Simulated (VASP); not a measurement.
The system is ZnS.

```xyz
8
Lattice="6.1172 0.0000 0.0000 0.0000 6.1172 0.0000 0.0000 0.0000 3.3395" Properties=species:S:1:pos:R:3 pbc="T T T"
Zn    4.0939    4.0939    1.6697
Zn    1.0353    5.0819    0.8349
Zn    2.0233    2.0233    0.0000
Zn    5.0819    1.0353    2.5046
S     5.0819    5.0819    0.0000
S     2.0233    4.0939    2.5046
S     1.0353    1.0353    1.6697
S     4.0939    2.0233    0.8349
```

The cell was generated, and may not be a known phase.

| Quantity | Value |
| --- | --- |
| Program | VASP 6.6.1 |
| Task | relaxation of cell and atoms |
| Functional | PBE |
| Potentials or basis | VASP PAW PBE potentials, release 64 (Zn, S) |
| Cutoff | 600 eV |
| k mesh | 4 × 4 × 6 |
| Occupations | gaussian, width 0.1 eV |
| Spin | no spin polarisation |

At the start: pressure 29.2 GPa; volume 15.62 Å³/atom.

Where does the relaxation end?

Over 7 steps the energy falls by 318.4 meV/atom and the volume is 19.91 Å³/atom (+27.5 %); space group P4_12_12 (No. 92, to 0.1 Å) before and after.

The path:
```csv
step,energy change (eV),largest force (eV/Å),pressure (GPa),volume (Å³)
1,0.0000,0.2754,29.22,124.96
2,-1.8635,0.0947,-7.32,183.80
3,-2.5378,0.1276,0.23,158.63
4,-2.5376,0.1282,-0.09,159.35
5,-2.5460,0.0259,-0.21,159.80
6,-2.5466,0.0147,-0.24,159.97
7,-2.5471,0.0138,0.07,159.27
```

Final structure:
```
Zn S
1.0
     6.60533    0.00000    0.00000
     0.00000    6.60533    0.00000
     0.00000    0.00000    3.65044
Zn S
4 4
Direct
  0.66885 0.66885 0.50000
  0.16885 0.83115 0.25000
  0.33115 0.33115 0.00000
  0.83115 0.16885 0.75000
  0.83065 0.83065 0.00000
  0.33065 0.66935 0.75000
  0.16935 0.16935 0.50000
  0.66935 0.33065 0.25000
```

Caveat: the volume moved by over 15 % at a fixed basis, so the end points are rough.

The PBE cell relaxation behind this (8 atoms in its input) took 13 min (wall time) on one MPI rank of Intel Xeon Platinum 8259CL (Skylake/Cascade Lake). Launch command: `mpirun -np 1 vasp_std > vasp.out`. The host was shared, so the time is rough.
